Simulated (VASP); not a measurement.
# Fe (I4_1/amd) in VASP: further runs

Fe is run at these levels: PBE; tasks: single point.

All numbers are computed with VASP 6.6.1; they aren't measurements. Logs are shortened: lines on timing, memory, paths and dates and some standing lists are left out, and cuts for length are marked.

**1. The cell of the first run**

Symmetry: I4_1/amd, No. 141, tetragonal system. Conventional cell: a = 4.582 Å, b = 4.582 Å, c = 2.445 Å, α = 90.00°, β = 90.00°, γ = 90.00°. Fe (site symmetry -4m2) has 10 Fe at 2.37 to 2.93 Å within 3.1 Å.

**2. Single point, PBE, collinear spin, ferromagnetic start (12.83 Å³/atom)**

Input file INCAR:

```
PREC     = Accurate       # precision mode
ENCUT    = 520            # plane-wave cutoff, eV
EDIFF    = 1E-7           # SCF threshold, eV
ISMEAR   = -1             # smearing method
SIGMA    = 0.05           # smearing width, eV
LREAL    = F              # projectors in reciprocal space
LASPH    = T              # aspherical terms in the spheres
NELM     = 150            # most SCF steps
ALGO     = Normal         # electronic algorithm
ISIF     = 2              # what is computed and relaxed
LWAVE    = F              # write WAVECAR
LCHARG   = F              # write CHGCAR
ISPIN    = 2              # spin polarisation
MAGMOM   = 2.5 2.5        # initial moments
LORBIT   = 11             # projections on sites
LMAXMIX  = 4              # l up to which the mixer works
GGA      = PE             # functional
NBANDS   = 19             # bands
```

Input file KPOINTS:

```
regular mesh
0
Gamma
  18 18 18
```

Input file POSCAR:

```
Fe
1.0
   -2.2912415296      2.2912415296      1.2223578945
    2.2912415296     -2.2912415296      1.2223578945
    2.2912415296      2.2912415296     -1.2223578945
Fe
2
Direct
   -0.3750000000     -0.1250000000     -0.2500000000
    0.3750000000      0.1250000000      0.2500000000
```

Potentials or basis: VASP PAW PBE potentials, release 64 (Fe).

Started as:

```bash
$ cat potpaw_PBE.64/Fe/POTCAR > POTCAR
$ mpirun -np 1 vasp_std > vasp.out
```

OUTCAR:

```text
PREC = Accurate
   ENCUT = 520
   EDIFF = 1E-7
   ISMEAR = -1
   LREAL = F
   LASPH = T
   NELM = 150
   ISIF = 2
   ISPIN = 2
   LORBIT = 11
   GGA = PE

 ion  position               nearest neighbor table
   1  0.625  0.875  0.750-   2 2.37   2 2.37   2 2.37   2 2.37   2 2.93   2 2.93   2 2.93   2 2.93

   2  0.375  0.125  0.250-   1 2.37   1 2.37   1 2.37   1 2.37   1 2.93   1 2.93   1 2.93   1 2.93

  LATTYP: Found a body centered tetragonal cell.
 ALAT       =     4.5824830592
 C/A-ratio  =     0.5334915061

  Lattice vectors:

 A1 = (  -2.2912415296,   2.2912415296,   1.2223578945)
 A2 = (   2.2912415296,  -2.2912415296,   1.2223578945)
 A3 = (   2.2912415296,   2.2912415296,  -1.2223578945)

Analysis of symmetry for initial positions (statically):
=====================================================================
 Subroutine PRICEL returns:
 Original cell was already a primitive cell.

 Routine SETGRP: Setting up the symmetry group for a
 body centered tetragonal supercell.

 Subroutine GETGRP returns: Found 16 space group operations
 (whereof  4 operations were pure point group operations)
 out of a pool of 16 trial point group operations.

The static configuration has the point symmetry C_2h.
 The point group associated with its full space group is D_4h.

Analysis of symmetry for dynamics (positions and initial velocities):
=====================================================================
 Subroutine PRICEL returns:
 Original cell was already a primitive cell.

 Routine SETGRP: Setting up the symmetry group for a
 body centered tetragonal supercell.

 Subroutine GETGRP returns: Found 16 space group operations
 (whereof  4 operations were pure point group operations)
 out of a pool of 16 trial point group operations.

The dynamic configuration has the point symmetry C_2h.
 The point group associated with its full space group is D_4h.

Analysis of structural, dynamic, and magnetic symmetry:
=====================================================================
 Subroutine PRICEL returns:
 Original cell was already a primitive cell.

 Routine SETGRP: Setting up the symmetry group for a
 body centered tetragonal supercell.

 Subroutine GETGRP returns: Found 16 space group operations
 (whereof  4 operations were pure point group operations)
 out of a pool of 16 trial point group operations.

The overall configuration has the point symmetry C_2h.
 The point group associated with its full space group is D_4h.

[... 119 lines left out ...]
  volume/ion in A,a.u.               =      12.83        86.61
  Fermi-wavevector in a.u.,A,eV,Ry     =   1.398454  2.642694 26.608546  1.955673
  Thomas-Fermi vector in A             =   2.521610
   LORBIT       =     11    0 simple, 1 ext, 2 COOP (PROOUT), +10 PAW based schemes
   GGA     = PE    functional components
   LHFCALC =     F    Hartree Fock is set to
   AEXX    =    0.0000 exact exchange contribution
   IVDW    =     0    specifies the selected vdW correction
   LEPSILON=     F    determine dielectric tensor
   LRPA    =     F    only Hartree local field effects (RPA)
 spin polarized calculation
  energy-cutoff  :      520.00
  volume of cell :       25.67
 maximum number of plane-waves:       713
 NGX is ok and might be reduce to    28

 number of electron      16.0000003 magnetization       5.0522091

 Free energy of the ion-electron system (eV)
  ---------------------------------------------------
  ext. energy  EPLUGINS =         0.00000000
  ---------------------------------------------------
  free energy    TOTEN  =       -15.46889927 eV

  energy without entropy =      -15.45223124  energy(sigma->0) =      -15.46056526

 E-fermi :   5.0113     XC(G=0): -12.3680

 val. band max:        5.0111817814   @ k =  -0.4444  -0.4444   0.2222
 cond. band min:       5.0122614610   @ k =   0.3333   0.2778   0.0000
 fundamental gap:      0.0010796796
 Fermi energy:         5.0112794793

 spin component 1

 k-point     1 :       0.0000    0.0000    0.0000
  band No.  band energies     occupation
      1      -3.0759      1.00000
      2       0.0505      1.00000
      3       1.3132      1.00000
      4       1.5682      1.00000
      5       1.9594      1.00000
      6       3.6111      1.00000
[... 517 lines left out ...]
     18      23.3329      0.00000
     19      25.4452      0.00000

 [... further k-points ...]

 spin component 2

 k-point     1 :       0.0000    0.0000    0.0000
  band No.  band energies     occupation
      1      -2.7654      1.00000
      2       2.0622      1.00000
      3       2.9737      1.00000
      4       3.2843      1.00000
      5       3.8509      1.00000
      6       6.5033      0.00000
[... 517 lines left out ...]
     18      23.8559      0.00000
     19      26.2257      0.00000

 [... further k-points ...]

------------------------ aborting loop because EDIFF is reached ----------------------------------------

  FORCE on cell =-STRESS in cart. coord.  units (eV):
  Direction    XX          YY          ZZ          XY          YZ          ZX
  --------------------------------------------------------------------------------------
  -------------------------------------------------------------------------------------
  Total       -0.0171344     -0.0171344     -0.0026064      0.0000000     -0.0000000      0.0000000
  in kB       -1.0694939     -1.0694939     -0.1626846      0.0000000     -0.0000000      0.0000000
  external PRESSURE =      -0.7672241 kB  Pullay stress =       0.0000000 kB

 VOLUME and BASIS-vectors are now :
 -----------------------------------------------------------------------------
  energy-cutoff  :      520.00
  volume of cell :       25.67
      direct lattice vectors                 reciprocal lattice vectors
    -2.291241530  2.291241530  1.222357894     0.000000000  0.218222302  0.409045503
     2.291241530 -2.291241530  1.222357894     0.218222302  0.000000000  0.409045503
     2.291241530  2.291241530 -1.222357894     0.218222302  0.218222302  0.000000000

 POSITION                                       TOTAL-FORCE (eV/Angst)
 -----------------------------------------------------------------------------------
      2.29124      1.14562      0.91677        -0.000000     -0.000000     -0.000000
      0.00000      1.14562      0.30559         0.000000      0.000000      0.000000
 -----------------------------------------------------------------------------------
    total drift:                                0.000000      0.000000     -0.000000

  FREE ENERGIE OF THE ION-ELECTRON SYSTEM (eV)
  ---------------------------------------------------
  free  energy   TOTEN  =       -15.4688992726 eV

  energy  without entropy=      -15.4522312440  energy(sigma->0) =      -15.46056526

 total charge

# of ion       s       p       d       tot
------------------------------------------
    1        0.480   0.440   6.244   7.164
    2        0.480   0.440   6.244   7.164
--------------------------------------------------
tot          0.960   0.879  12.489  14.328

 magnetization (x)

# of ion       s       p       d       tot
------------------------------------------
    1       -0.000  -0.012   2.525   2.513
    2       -0.000  -0.012   2.525   2.513
--------------------------------------------------
tot         -0.000  -0.024   5.051   5.027
```

OSZICAR:

```text
N       E                     dE             d eps       ncg     rms          rms(c)
DAV:   1     0.788456895163E+02    0.78846E+02   -0.68823E+03 37224   0.103E+03
DAV:   2    -0.135504183647E+02   -0.92396E+02   -0.81747E+02 36639   0.200E+02
DAV:   3    -0.168892720852E+02   -0.33389E+01   -0.31970E+01 41037   0.491E+01
DAV:   4    -0.169169652446E+02   -0.27693E-01   -0.27679E-01 41010   0.422E+00
DAV:   5    -0.169172852154E+02   -0.31997E-03   -0.31997E-03 40978   0.414E-01    0.135E+01
DAV:   6    -0.156134603625E+02    0.13038E+01   -0.78953E+00 40135   0.525E+01    0.894E+00
DAV:   7    -0.154505069328E+02    0.16295E+00   -0.82559E-01 42724   0.161E+01    0.451E+00
DAV:   8    -0.154685806362E+02   -0.18074E-01   -0.25866E-02 47873   0.133E+00    0.252E+00
DAV:   9    -0.154659429445E+02    0.26377E-02   -0.19615E-02 53872   0.151E+00    0.864E-01
DAV:  10    -0.154675572067E+02   -0.16143E-02   -0.10608E-03 43933   0.353E-01    0.513E-01
DAV:  11    -0.154688927821E+02   -0.13356E-02   -0.86355E-04 48225   0.397E-01    0.788E-02
DAV:  12    -0.154689006769E+02   -0.78948E-05   -0.10234E-04 40512   0.738E-02    0.231E-02
DAV:  13    -0.154689001462E+02    0.53069E-06   -0.47331E-06 40764   0.199E-02    0.107E-02
DAV:  14    -0.154688995670E+02    0.57918E-06   -0.18133E-06 38413   0.130E-02    0.900E-03
DAV:  15    -0.154688993927E+02    0.17429E-06   -0.24253E-07 35781   0.660E-03    0.882E-04
DAV:  16    -0.154688992831E+02    0.10961E-06   -0.27565E-08 20312   0.200E-03    0.717E-04
DAV:  17    -0.154688992726E+02    0.10480E-07   -0.44748E-09 19332   0.621E-04
   1 F= -.15468899E+02 E0= -.15460565E+02  d E =-.166680E-01  mag=     5.0522
```

stdout:

```text
POSCAR found type information on POSCAR Fe
 POSCAR found :  1 types and       2 ions
 scaLAPACK will be used
 LDA part: xc-table for (Slater+PW92), standard interpolation
 POSCAR, INCAR and KPOINTS ok, starting setup
 FFT: planning ... GRIDC
 FFT: planning ... GRID_SOFT
 FFT: planning ... GRID
 WAVECAR not read
 entering main loop
```

Run time: 7.7 min. Hardware: 1 thread of Intel Xeon 8259CL, shared host; peak memory 0.44 GiB.

What came out:

* Free energy: -15.4689 eV
* Pressure: -0.1 GPa
* Net moment: 5.05 μB per cell
* Site moments: Fe +2.51 μB
* Valence electrons inside the program's atomic spheres: Fe 7.16

**3. Single point, PBE, collinear spin, ferromagnetic start (7.44 Å³/atom)**

This run uses another cell than the first one, of 7.44 Å³/atom.

Input file INCAR:

```
SYSTEM = Fe
  ALGO = Normal
  EDIFF = 1E-6
  ENCUT = 520
  GGA = PE
  ISIF = 2
  ISMEAR = -1
  ISPIN = 2
  LASPH = .True.
  LCHARG = .False.
  LMAXMIX = 4
  LORBIT = 11
  LREAL = .False.
  LWAVE = .False.
  MAGMOM = 2.5 2.5
  NBANDS = 19
  NELM = 150
  PREC = Accurate
  SIGMA = 0.05
```

Input file KPOINTS:

```
k-points
0
Gamma
  18 18 18
  0 0 0
```

Input file POSCAR:

```
Fe
1.0
   -1.8850154284      1.8850154284      1.0474620612
    1.8850154284     -1.8850154284      1.0474620612
    1.8850154284      1.8850154284     -1.0474620612
Fe
2
Direct
   -0.3750000000     -0.1250000000     -0.2500000000
    0.3750000000      0.1250000000      0.2500000000
```

Potentials or basis: VASP PAW PBE potentials, release 64 (Fe).

Started as:

```bash
$ cat potpaw_PBE.64/Fe/POTCAR > POTCAR
$ mpirun -np 1 vasp_std > vasp.out
```

Run time: 3.2 min. Hardware: 1 thread of Intel Xeon 8481C, shared host; peak memory 0.31 GiB.

Results (log left out):

```yaml
Free_energy: -11.0535 eV
Pressure: 234.8 GPa
Net_moment: 0.80 μB per cell
Site_moments: Fe +0.39 μB
```

Stress tensor (GPa, compression positive):
```
232.76   0.00   0.00
  0.00 232.76   0.00
  0.00   0.00 238.89
```

Levels at points of the mesh, in eV from the Fermi level:
Spin up:
```tsv
k point	band 5	band 6	band 7	band 8	band 9	band 10	band 11	band 12
(0.00, 0.00, 0.00)	-4.29	-0.68	-0.68	-0.61	-0.61	1.76	3.12	10.03
(0.50, 0.00, 0.00)	-2.64	-2.06	-0.99	-0.30	1.27	1.28	3.98	9.33
(0.50, 0.50, 0.00)	-3.34	-3.34	-0.59	-0.59	0.49	0.49	1.14	1.14
(0.50, 0.50, 0.50)	-1.21	-1.21	-1.20	-1.20	-0.16	-0.16	-0.15	-0.15
```
Spin down:
| k point | band 4 | band 5 | band 6 | band 7 | band 8 | band 9 | band 10 | band 11 |
| --- | --- | --- | --- | --- | --- | --- | --- | --- |
| (0.00, 0.00, 0.00) | -4.81 | -4.02 | -0.16 | -0.16 | -0.08 | -0.08 | 2.28 | 3.39 |
| (0.50, 0.00, 0.00) | -4.13 | -2.19 | -1.58 | -0.80 | 0.16 | 1.60 | 1.62 | 4.26 |
| (0.50, 0.50, 0.00) | -4.78 | -3.07 | -3.07 | -0.16 | -0.16 | 1.00 | 1.00 | 1.58 |
| (0.50, 0.50, 0.50) | -3.95 | -1.12 | -1.12 | -0.73 | -0.73 | 0.37 | 0.37 | 0.39 |

Caveat: atoms lie so close that the PAW spheres overlap strongly, which falsifies energies and pressures; the stress differs along the axes, from 233 to 239 GPa.

**4. Single point, PBE, collinear spin, ferromagnetic start (8.73 Å³/atom)**

This run uses another cell than the first one, of 8.73 Å³/atom.

Input file INCAR:

```
PREC     = Accurate       # precision mode
ENCUT    = 520            # plane-wave cutoff, eV
EDIFF    = 1E-6           # SCF threshold, eV
ISMEAR   = -1             # smearing method
SIGMA    = 0.05           # smearing width, eV
LREAL    = F              # projectors in reciprocal space
LASPH    = T              # aspherical terms in the spheres
NELM     = 150            # most SCF steps
ALGO     = Normal         # electronic algorithm
ISIF     = 2              # what is computed and relaxed
LWAVE    = F              # write WAVECAR
LCHARG   = F              # write CHGCAR
ISPIN    = 2              # spin polarisation
MAGMOM   = 2.5 2.5        # initial moments
LORBIT   = 11             # projections on sites
LMAXMIX  = 4              # l up to which the mixer works
GGA      = PE             # functional
NBANDS   = 19             # bands
```

Input file KPOINTS:

```
regular mesh
0
Gamma
  18 18 18
```

Input file POSCAR:

```
Fe
1.0
   -1.9903276891      1.9903276891      1.1015389787
    1.9903276891     -1.9903276891      1.1015389787
    1.9903276891      1.9903276891     -1.1015389787
Fe
2
Direct
   -0.3750000000     -0.1250000000     -0.2500000000
    0.3750000000      0.1250000000      0.2500000000
```

Started as:

```bash
$ cat potpaw_PBE.64/Fe/POTCAR > POTCAR
$ mpirun -np 1 vasp_std > vasp.out
```

It took 4.2 min on 1 thread of Intel Xeon 8481C, shared host; peak memory 0.34 GiB.

It converged, with:

* Free energy: -13.6482 eV
* Pressure: 105.1 GPa
* Net moment: 1.60 μB per cell
* Site moments: Fe +0.79 μB

Stress tensor (GPa, compression positive):
```
104.50   0.00   0.00
  0.00 104.50   0.00
  0.00   0.00 106.37
```

Levels at points of the mesh, in eV from the Fermi level:
Spin up:
| k point | band 7 | band 8 | band 9 | band 10 | band 11 | band 12 |
| --- | --- | --- | --- | --- | --- | --- |
| (0.00, 0.00, 0.00) | -0.80 | -0.74 | -0.74 | 0.99 | 2.31 | 8.59 |
| (0.50, 0.00, 0.00) | -1.13 | -0.55 | 0.74 | 0.82 | 3.05 | 7.66 |
| (0.50, 0.50, 0.00) | -0.91 | -0.91 | 0.12 | 0.12 | 0.59 | 0.59 |
| (0.50, 0.50, 0.50) | -1.18 | -1.18 | -0.47 | -0.47 | -0.41 | -0.41 |
Spin down:
```csv
k point,band 3,band 4,band 5,band 6,band 7,band 8,band 9,band 10,band 11,band 12
"(0.00, 0.00, 0.00)",-4.58,-3.79,-3.10,0.19,0.19,0.25,0.25,2.16,2.84,8.76
"(0.50, 0.00, 0.00)",-4.09,-3.35,-1.41,-1.08,-0.78,0.50,1.44,1.45,3.61,8.18
"(0.50, 0.50, 0.00)",-3.73,-3.73,-2.44,-2.44,-0.02,-0.02,1.07,1.07,1.51,1.51
"(0.50, 0.50, 0.50)",-3.13,-3.13,-1.07,-1.07,-0.23,-0.23,0.55,0.55,0.61,0.61
```

Caveat: the cell stands under pressure.

**5. The runs side by side**

```csv
cell,gap on the mesh (eV),pressure (GPa),moment (μB)
"a = 3.463 Å, angles 97.2, 97.2, 138.7°, 2 atoms",none,-0.1,5.05
"a = 2.864 Å, angles 97.7, 97.7, 137.1°, 2 atoms",none,234.8,0.80
"a = 3.023 Å, angles 97.6, 97.6, 137.3°, 2 atoms",none,105.1,1.60
```

Alike in all rows: task single point; level PBE; potentials or basis VASP PAW PBE potentials, release 64 (Fe); spin collinear, ferromagnetic start; k mesh 18 × 18 × 18; cutoff (eV) 520; smearing fermi-dirac 0.05 eV.

Caveats: atoms lie so close that the PAW spheres overlap strongly, which falsifies energies and pressures (at least some runs); the stress differs along the axes, from 233 to 239 GPa (at least some runs); the cell stands under pressure (at least some runs).

Absolute energies hang on the potentials; compare differences alone.
